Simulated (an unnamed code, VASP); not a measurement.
Two plane-wave programs on Si

```
CELL_PARAMETERS angstrom
4.01901 0.00000 0.00000
-2.00950 3.48056 0.00000
0.00000 0.00000 9.53050
ATOMIC_POSITIONS crystal
Si 0.00000 0.00000 0.25000
Si 0.00000 0.00000 0.75000
Si 0.33333 0.66667 0.54678
Si 0.66667 0.33333 0.04678
Si 0.66667 0.33333 0.45322
Si 0.33333 0.66667 0.95322
Si 0.33333 0.66667 0.25000
Si 0.66667 0.33333 0.75000
```

Alike in both runs: functional PBE; k mesh 12 × 12 × 6; occupations gaussian, width 0.1 eV; no spin polarisation.

The unnamed code relaxed the structure, and its values are those at the end. VASP's run is a single point on that final structure, the one shown.

|  | VASP | unnamed code |
| --- | --- | --- |
| version | VASP 6.6.1 | unnamed code |
| potentials or method | VASP PAW PBE potentials, release 64 (Si) | scalar-relativistic, plane waves, PAW |
| plane-wave cutoff (eV) | 520 | 420 |
| valence electrons in the cell | 32 | 32 |

```csv
,VASP,unnamed code,unnamed code less VASP
gap on the k mesh at the Fermi level (eV),none,none,-
pressure (GPa),-0.1,0.0,+0.07
```

A gap of «none» marks a metal or a gap that the smearing closes. With one functional, cell and mesh, what is left measures potentials, basis and numerics.

Cost of the runs:

|  | unnamed code | VASP |
| --- | --- | --- |
| wall time | 164 s | not given |
| run on | 1 thread | 1 core |
| processor | Arm Neoverse V2 | AMD EPYC 9R45 (Zen 5) |
| launch command | `dft run input.yaml --threads 1 --pin off --max-ram 2560MiB --backend cpu --events-out ev --progress --plain --runs-dir out` | `mpirun -np 1 vasp_std > vasp.out` |

Each time is that of a single run on a shared host, so it is rough. The unnamed code's time covers its whole relaxation, of 14 steps. The unnamed code was a development build.
